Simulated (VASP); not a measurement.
A run of VASP 6.6.1 is set up as follows.

The input INCAR:

```
  ALGO = Normal
  EDIFF = 1E-7
  ENCUT = 520
  GGA = PS
  GGA_COMPAT = False
  ISIF = 2
  ISMEAR = -1
  LASPH = True
  LCHARG = True
  LORBIT = 11
  LORBMOM = True
  LREAL = False
  LSORBIT = True
  LVHAR = True
  LWAVE = False
  MAGMOM = 0 0 0 0 0 0 0 0 0 0 0 0 0 0 0 0 0 0
  NBANDS = 68
  NELM = 150
  PREC = Accurate
  SIGMA = 0.05
```

The input KPOINTS:

```
k-points
0
Gamma
  6 6 8
```

File POSCAR:

```
SnO2
1.0
    4.7380000000      0.0000000000      0.0000000000
    0.0000000000      4.7380000000      0.0000000000
    0.0000000000      0.0000000000      3.1865000000
Sn O
2 4
Direct
    0.5000000000      0.5000000000      0.5000000000
    0.0000000000      0.0000000000      0.0000000000
    0.8071000000      0.1929000000      0.5000000000
    0.6929000000      0.6929000000      0.0000000000
    0.1929000000      0.8071000000      0.5000000000
    0.3071000000      0.3071000000      0.0000000000
```

Potentials or basis: VASP PAW PBE potentials, release 64 (Sn_d, O).

Run with:

```console
$ cat potpaw_PBE.64/Sn_d/POTCAR potpaw_PBE.64/O/POTCAR > POTCAR
$ mpirun -np 1 vasp_ncl > vasp.out
```

(1) What does it give for the net moment?

(2) Estimate the largest force.

(3) What does it give for the pressure?

Results:

(1) 0.00 μB per cell.

(2) 0.227 eV/Å.

(3) 5.4 GPa.

Caveat: the cell stands under pressure; the PAW data sets were made with another functional, which shifts forces and pressure a little.

Timing: the PBEsol single point with spin-orbit coupling behind this (6 atoms in its input) took 3.4 min of wall time on one MPI rank of Intel Xeon 6975P-C (Granite Rapids). The host was shared with other jobs.
